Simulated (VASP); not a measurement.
# Ni (Fm-3m) in VASP: a series of runs

The runs below take Ni through single point, with LDA.

Program: VASP 6.6.1. These are calculated values, not measurements. Logs are shortened: lines on timing, memory, paths and dates and some standing lists are left out, and cuts for length are marked.

### 1 The cell of the first run

It takes space group Fm-3m (No. 225, cubic). Conventional cell: a = 3.421 Å, b = 3.421 Å, c = 3.421 Å, α = 90.00°, β = 90.00°, γ = 90.00°. Within 3.2 Å of Ni (site symmetry m-3m) lie 12 Ni at 2.42 Å.

### 2 Single point, LDA

INCAR reads:

```
PREC     = Accurate       # precision mode
ENCUT    = 600            # plane-wave cutoff, eV
EDIFF    = 1E-6           # SCF threshold, eV
ISMEAR   = 1              # smearing method
SIGMA    = 0.6            # smearing width, eV
LREAL    = False          # projectors in reciprocal space
LASPH    = True           # aspherical terms in the spheres
NELM     = 120            # most SCF steps
ALGO     = Normal         # electronic algorithm
ISIF     = 2              # what is computed and relaxed
LWAVE    = False          # write WAVECAR
LCHARG   = True           # write CHGCAR
GGA      = CA             # functional
LELF     = True           # ELF
LVHAR    = True         
NBANDS   = 11             # bands
GGA_COMPAT= False
```

KPOINTS reads:

```
Automatic mesh
0
Gamma
  16 16 16
```

POSCAR reads:

```
Ni
1.0
    0.0000000000      1.7104399105      1.7104399105
    1.7104399105      0.0000000000      1.7104399105
    1.7104399105      1.7104399105      0.0000000000
Ni
1
Direct
    0.0000000000      0.0000000000      0.0000000000
```

Potentials or basis: VASP PAW LDA potentials, release 64 (Ni).

On the command line:

```
$ cat potpaw_LDA.64/Ni/POTCAR > POTCAR
$ mpirun -np 1 vasp_std > vasp.out
```

OUTCAR:

```text
PREC = Accurate
   ENCUT = 600
   EDIFF = 1E-6
   ISMEAR = 1
   LREAL = False
   LASPH = True
   NELM = 120
   ISIF = 2
   GGA = CA

 ion  position               nearest neighbor table
   1  0.000  0.000  0.000-

  LATTYP: Found a face centered cubic cell.
 ALAT       =     3.4208798210

  Lattice vectors:

 A1 = (   0.0000000000,   1.7104399105,   1.7104399105)
 A2 = (   1.7104399105,   0.0000000000,   1.7104399105)
 A3 = (   1.7104399105,   1.7104399105,   0.0000000000)

Analysis of symmetry for initial positions (statically):
=====================================================================
 Subroutine PRICEL returns:
 Original cell was already a primitive cell.

 Routine SETGRP: Setting up the symmetry group for a
 face centered cubic supercell.

 Subroutine GETGRP returns: Found 48 space group operations
 (whereof 48 operations were pure point group operations)
 out of a pool of 48 trial point group operations.

The static configuration has the point symmetry O_h .

Analysis of symmetry for dynamics (positions and initial velocities):
=====================================================================
 Subroutine PRICEL returns:
 Original cell was already a primitive cell.

 Routine SETGRP: Setting up the symmetry group for a
 face centered cubic supercell.

 Subroutine GETGRP returns: Found 48 space group operations
 (whereof 48 operations were pure point group operations)
 out of a pool of 48 trial point group operations.

The dynamic configuration has the point symmetry O_h .

 Subroutine INISYM returns: Found 48 space group operations
 (whereof 48 operations are pure point group operations),
 and found     1 'primitive' translations

----------------------------------------------------------------------------------------

                                     Primitive cell

  volume of cell :      10.0081

  direct lattice vectors                    reciprocal lattice vectors
     0.000000000  1.710439911  1.710439911    -0.292322459  0.292322459  0.292322459
     1.710439911  0.000000000  1.710439911     0.292322459 -0.292322459  0.292322459
     1.710439911  1.710439911  0.000000000     0.292322459  0.292322459 -0.292322459

  length of vectors
     2.418927319  2.418927319  2.418927319     0.506317351  0.506317351  0.506317351

  position of ions in fractional coordinates (direct lattice)
     0.000000000  0.000000000  0.000000000

  ion indices of the primitive-cell ions
   primitive index   ion index
                 1           1

----------------------------------------------------------------------------------------

 KPOINTS: Automatic mesh

Automatic generation of k-mesh.
 Grid dimensions read from file:
 generate k-points for:   16   16   16

 Generating k-lattice:

  Cartesian coordinates                     Fractional coordinates (reciprocal lattice)
    -0.018270154  0.018270154  0.018270154     0.062500000  0.000000000  0.000000000
     0.018270154 -0.018270154  0.018270154     0.000000000  0.062500000  0.000000000
     0.018270154  0.018270154 -0.018270154     0.000000000  0.000000000  0.062500000

  Length of vectors
     0.031644834  0.031644834  0.031644834

  Shift w.r.t. Gamma in fractional coordinates (k-lattice)
     0.000000000  0.000000000  0.000000000

 Subroutine IBZKPT returns following result:
 ===========================================

 Found    145 irreducible k-points:

 Following reciprocal coordinates:
            Coordinates               Weight
  0.000000  0.000000  0.000000      1.000000
  0.062500  0.000000  0.000000      8.000000
  0.125000  0.000000  0.000000      8.000000
  0.187500  0.000000  0.000000      8.000000
  0.250000  0.000000  0.000000      8.000000
  0.312500  0.000000  0.000000      8.000000
[... 16 lines left out ...]
 -0.125000  0.062500  0.000000     24.000000
 -0.062500  0.062500  0.000000     12.000000
 [... further k-points ...]
   k-points           NKPTS =    145   k-points in BZ     NKDIM =    145   number of bands    NBANDS=     11
   number of dos      NEDOS =    301   number of ions     NIONS =      1
   total plane-waves  NPLWV =   8000
   dimension x,y,z NGX =    20 NGY =   20 NGZ =   20
   dimension x,y,z NGXF=    40 NGYF=   40 NGZF=   40
   ions per type =               1
   NGX,Y,Z   is equivalent  to a cutoff of  13.75, 13.75, 13.75 a.u.
   NGXF,Y,Z  is equivalent  to a cutoff of  27.49, 27.49, 27.49 a.u.
 SYSTEM =  unknown system
   PREC   = accura    normal or accurate (medium, high low for compatibility)
   ISTART =      0    job   : 0-new  1-cont  2-samecut
   ICHARG =      2    charge: 1-file 2-atom 10-const
   ISPIN  =      1    spin polarized calculation?
   LNONCOLLINEAR =      F non collinear calculations
   LSORBIT =      F    spin-orbit coupling
   LASPH  =      T    aspherical Exc in radial PAW
   ENCUT  =  600.0 eV  44.10 Ry    6.64 a.u.   4.83  4.83  4.83*2*pi/ulx,y,z
   NELM   =    120;   NELMIN=  2; NELMDL= -5     # of ELM steps
   EDIFF  = 0.1E-05   stopping-criterion for ELM
   LREAL  =      F    real-space projection
   EDIFFG = 0.1E-04   stopping-criterion for IOM
   NSW    =      0    number of steps for IOM
   IBRION =     -1    ionic relax: 0-MD 1-quasi-New 2-CG
   NFREE  =      0    steps in history (QN), initial steepest desc. (CG)
   ISIF   =      2    stress and relaxation
   ISYM   =      2    0-nonsym 1-usesym 2-fastsym
   POTIM  = 0.5000    time-step for ionic-motion
   TEBEG  =    0.0;   TEEND  =   0.0 temperature during run
   PSTRESS=    0.0 pullay stress
   NELECT =      10.0000    total number of electrons
   NUPDOWN=      -1.0000    fix difference up-down
   EMIN   =  10.00;   EMAX   =-10.00  energy-range for DOS
   EFERMI =   0.00;   METHOD = LEGACY
   ISMEAR =     1;   SIGMA  =   0.60  broadening in eV -4-tet -1-fermi 0-gaus
   EFERMI_NEDOS =   21; number of points for ismear=-14 and -15
   IALGO  =     38    algorithm
   IMIX   =      4    mixing-type and parameters
     AMIX     =   0.40;   BMIX     =  1.00
     AMIX_MAG =   1.60;   BMIX_MAG =  1.00
  volume/ion in A,a.u.               =      10.01        67.54
  Fermi-wavevector in a.u.,A,eV,Ry     =   1.636655  3.092829 36.445082  2.678638
  Thomas-Fermi vector in A             =   2.727925
   LORBIT       =      0    0 simple, 1 ext, 2 COOP (PROOUT), +10 PAW based schemes
   GGA     = CA    functional components
   LHFCALC =     F    Hartree Fock is set to
   AEXX    =    0.0000 exact exchange contribution
   IVDW    =     0    specifies the selected vdW correction
   LEPSILON=     F    determine dielectric tensor
   LRPA    =     F    only Hartree local field effects (RPA)
 non-spin polarized calculation
 Methfessel and Paxton  Order N= 1 SIGMA  =   0.60
  energy-cutoff  :      600.00
  volume of cell :       10.01
 maximum number of plane-waves:       343
   NGX =  9   NGY =  9   NGZ =  9

 number of electron      10.0000000 magnetization

 number of electron       9.9999994 magnetization

 Free energy of the ion-electron system (eV)
  ---------------------------------------------------
  ext. energy  EPLUGINS =         0.00000000
  ---------------------------------------------------
  free energy    TOTEN  =        -6.57658869 eV

  energy without entropy =       -6.52478684  energy(sigma->0) =       -6.55932141

 E-fermi :  10.1651     XC(G=0): -14.1147

 val. band max:       10.1620409238   @ k =   0.3750   0.3125   0.0000
 cond. band min:      10.1755905719   @ k =   0.5000   0.2500   0.0000
 fundamental gap:      0.0135496482
 Fermi energy:        10.1651241934

 k-point     1 :       0.0000    0.0000    0.0000
  band No.  band energies     occupation
      1       0.7144      2.00000
      2       8.0082      2.00000
      3       8.0082      2.00000
      4       8.0082      2.00000
      5       9.2848      2.05818
      6       9.2848      2.05818
      7      34.7418      0.00000
      8      39.1948      0.00000
      9      39.1948      0.00000
     10      39.1948      0.00000
     11      42.5331      0.00000

 k-point     2 :       0.0625    0.0000    0.0000
  band No.  band energies     occupation
      1       0.8772      2.00000
      2       7.9602      2.00000
      3       8.0477      2.00001
      4       8.0477      2.00001
      5       9.2674      2.05564
      6       9.2674      2.05564
      7      34.3305      0.00000
      8      37.3286      0.00000
      9      38.8808      0.00000
     10      38.8808      0.00000
     11      43.0115      0.00000

 k-point     3 :       0.1250    0.0000    0.0000
  band No.  band energies     occupation
      1       1.3560      2.00000
      2       7.8333      2.00000
      3       8.1460      2.00002
      4       8.1460      2.00002
      5       9.2350      2.05074
      6       9.2350      2.05074
      7      32.1626      0.00000
      8      35.9980      0.00000
      9      38.2684      0.00000
     10      38.2684      0.00000
     11      43.4739      0.00000

 k-point     4 :       0.1875    0.0000    0.0000
  band No.  band energies     occupation
      1       2.1167      2.00000
      2       7.6790      2.00000
      3       8.2378      2.00005
      4       8.2378      2.00005
      5       9.2508      2.05315
      6       9.2508      2.05315
      7      28.9483      0.00000
      8      35.5163      0.00000
      9      37.6752      0.00000
     10      37.6752      0.00000
     11      43.4903      0.00000
[... 239 lines left out ...]
 k-point    22 :      -0.1875    0.0625    0.0000
  band No.  band energies     occupation
      1       2.5533      2.00000
      2       7.5747      2.00000
      3       8.2570      2.00007
      4       8.3139      2.00012
      5       9.0974      2.03047
      6       9.4750      2.06903
      7      27.9572      0.00000
      8      33.3466      0.00000
      9      37.3926      0.00000
     10      39.7306      0.00000
     11      41.6333      0.00000

 k-point    23 :      -0.1250    0.0625    0.0000
  band No.  band energies     occupation
      1       1.7192      2.00000
      2       7.7249      2.00000
      3       8.2199      2.00005
      4       8.2220      2.00005
      5       9.0990      2.03067
      6       9.3484      2.06618
      7      31.2096      0.00000
      8      34.0233      0.00000
      9      37.7572      0.00000
     10      39.9764      0.00000
     11      41.8572      0.00000

 k-point    24 :      -0.0625    0.0625    0.0000
  band No.  band energies     occupation
      1       1.1454      2.00000
      2       7.8736      2.00000
      3       8.1049      2.00001
      4       8.1243      2.00002
      5       9.1848      2.04302
      6       9.3022      2.06059
      7      33.6004      0.00000
      8      35.5539      0.00000
      9      37.8390      0.00000
     10      39.8054      0.00000
     11      42.5956      0.00000

 [... further k-points ...]
[... 5 lines left out ...]
  --------------------------------------------------------------------------------------
  -------------------------------------------------------------------------------------
  Total       -0.0328827     -0.0328827     -0.0328827      0.0000000     -0.0000000     -0.0000000
  in kB       -5.2641008     -5.2641008     -5.2641008      0.0000000     -0.0000000     -0.0000000
  external PRESSURE =      -5.2641008 kB  Pullay stress =       0.0000000 kB

 VOLUME and BASIS-vectors are now :
 -----------------------------------------------------------------------------
  energy-cutoff  :      600.00
  volume of cell :       10.01
      direct lattice vectors                 reciprocal lattice vectors
     0.000000000  1.710439911  1.710439911    -0.292322459  0.292322459  0.292322459
     1.710439911  0.000000000  1.710439911     0.292322459 -0.292322459  0.292322459
     1.710439911  1.710439911  0.000000000     0.292322459  0.292322459 -0.292322459

 POSITION                                       TOTAL-FORCE (eV/Angst)
 -----------------------------------------------------------------------------------
      0.00000      0.00000      0.00000        -0.000000      0.000000      0.000000
 -----------------------------------------------------------------------------------
    total drift:                                0.000000      0.000000      0.000000

  FREE ENERGIE OF THE ION-ELECTRON SYSTEM (eV)
  ---------------------------------------------------
  free  energy   TOTEN  =        -6.5765886929 eV

  energy  without entropy=       -6.5247868404  energy(sigma->0) =       -6.55932141
```

Wall time 15 s (1 thread of Intel Xeon 6975P-C, shared host); peak memory 0.13 GiB.

What came out:

* Free energy: -6.5766 eV
* Pressure: -0.5 GPa
* Band gap on the k mesh: zero (band 5 reaches 10.32 eV, above the bottom of band 6 at 9.23 eV)

Caveat: the run has no spin polarisation. Spin polarisation is off, so any magnetic state and its effect on volume and gap are missing.

### 3 Single point, LDA

INCAR reads:

```
SYSTEM = Ni
PREC = Accurate
ENCUT = 600
EDIFF = 1E-6
ISMEAR = 1
SIGMA = 1.0
LREAL = .False.
LASPH = .True.
NELM = 120
ALGO = Normal
ISIF = 2
LWAVE = .False.
LCHARG = .False.
NBANDS = 11
GGA_COMPAT = .False.
```

KPOINTS reads:

```
Automatic mesh
0
Gamma
  16 16 16
  0 0 0
```

POSCAR is that of step 2.

Potentials or basis: VASP PAW LDA potentials, release 64 (Ni).

On the command line:

```
$ cat potpaw_LDA.64/Ni/POTCAR > POTCAR
$ mpirun -np 1 vasp_std > vasp.out
```

OUTCAR:

```text
SYSTEM = Ni
   PREC = Accurate
   ENCUT = 600
   EDIFF = 1E-6
   ISMEAR = 1
   LREAL = .False.
   LASPH = .True.
   NELM = 120
   ISIF = 2

 ion  position               nearest neighbor table
   1  0.000  0.000  0.000-

  LATTYP: Found a face centered cubic cell.
 ALAT       =     3.4208798210

  Lattice vectors:

 A1 = (   0.0000000000,   1.7104399105,   1.7104399105)
 A2 = (   1.7104399105,   0.0000000000,   1.7104399105)
 A3 = (   1.7104399105,   1.7104399105,   0.0000000000)
[... 515 lines left out ...]
     10      39.8044      0.00000
     11      42.5949      0.00000

 [... further k-points ...]

------------------------ aborting loop because EDIFF is reached ----------------------------------------

  FORCE on cell =-STRESS in cart. coord.  units (eV):
  Direction    XX          YY          ZZ          XY          YZ          ZX
  --------------------------------------------------------------------------------------
  -------------------------------------------------------------------------------------
  Total       -0.0477839     -0.0477839     -0.0477839      0.0000000      0.0000000      0.0000000
  in kB       -7.6495984     -7.6495984     -7.6495984      0.0000000      0.0000000      0.0000000
  external PRESSURE =      -7.6495984 kB  Pullay stress =       0.0000000 kB

 VOLUME and BASIS-vectors are now :
 -----------------------------------------------------------------------------
  energy-cutoff  :      600.00
  volume of cell :       10.01
      direct lattice vectors                 reciprocal lattice vectors
     0.000000000  1.710439911  1.710439911    -0.292322459  0.292322459  0.292322459
     1.710439911  0.000000000  1.710439911     0.292322459 -0.292322459  0.292322459
     1.710439911  1.710439911  0.000000000     0.292322459  0.292322459 -0.292322459

 POSITION                                       TOTAL-FORCE (eV/Angst)
 -----------------------------------------------------------------------------------
      0.00000      0.00000      0.00000         0.000000      0.000000      0.000000
 -----------------------------------------------------------------------------------
    total drift:                                0.000000     -0.000000     -0.000000

  FREE ENERGIE OF THE ION-ELECTRON SYSTEM (eV)
  ---------------------------------------------------
  free  energy   TOTEN  =        -6.6089791367 eV

  energy  without entropy=       -6.5344249323  energy(sigma->0) =       -6.58412774
```

OSZICAR:

```text
N       E                     dE             d eps       ncg     rms          rms(c)
DAV:   1     0.313448607665E+02    0.31345E+02   -0.54628E+03  3254   0.143E+03
DAV:   2    -0.662376948615E+01   -0.37969E+02   -0.35964E+02  3317   0.188E+02
DAV:   3    -0.774043454114E+01   -0.11167E+01   -0.11073E+01  3559   0.370E+01
DAV:   4    -0.775016767310E+01   -0.97331E-02   -0.97297E-02  3643   0.309E+00
DAV:   5    -0.775036521084E+01   -0.19754E-03   -0.19753E-03  3589   0.422E-01    0.109E+01
DAV:   6    -0.692801507867E+01    0.82235E+00   -0.14670E+01  3864   0.563E+01    0.545E+00
DAV:   7    -0.663410303817E+01    0.29391E+00   -0.23253E+00  3838   0.212E+01    0.200E+00
DAV:   8    -0.661128545943E+01    0.22818E-01   -0.29144E-02  4685   0.164E+00    0.531E-01
DAV:   9    -0.660897970816E+01    0.23058E-02   -0.17332E-03  4583   0.304E-01    0.464E-02
DAV:  10    -0.660897543069E+01    0.42775E-05   -0.35544E-05  4545   0.464E-02    0.332E-02
DAV:  11    -0.660897914057E+01   -0.37099E-05   -0.17629E-06  2813   0.145E-02    0.242E-03
DAV:  12    -0.660897913668E+01    0.38942E-08   -0.95619E-08  1808   0.270E-03
   1 F= -.66089791E+01 E0= -.65841277E+01  d E =-.745542E-01
```

It took 16 s on 1 thread of Intel Xeon 6975P-C, shared host; peak memory 0.13 GiB.

Results:

```yaml
Free_energy: -6.6090 eV
Pressure: -0.8 GPa
Band_gap_on_the_k_mesh: zero (band 5 reaches 10.31 eV, above the bottom of band 6 at 9.22 eV)
```

Levels at points of the mesh, in eV from the Fermi level:
| k point | band 1 | band 2 | band 3 | band 4 | band 5 | band 6 | band 7 | band 8 | band 9 | band 10 |
| --- | --- | --- | --- | --- | --- | --- | --- | --- | --- | --- |
| (0.00, 0.00, 0.00) | -9.51 | -2.22 | -2.22 | -2.22 | -0.95 | -0.95 | 24.52 | 28.97 | 28.97 | 28.97 |
| (0.50, 0.00, 0.00) | -5.03 | -2.27 | -2.27 | -0.34 | -0.12 | -0.12 | 6.58 | 23.00 | 26.15 | 26.15 |
| (0.50, 0.50, 0.00) | -4.92 | -4.30 | -0.12 | 0.08 | 0.08 | 2.58 | 10.24 | 15.65 | 15.65 | 21.07 |

Caveat: the run has no spin polarisation. Spin polarisation is off, so any magnetic state and its effect on volume and gap are missing.

[end of part 1 of 2]
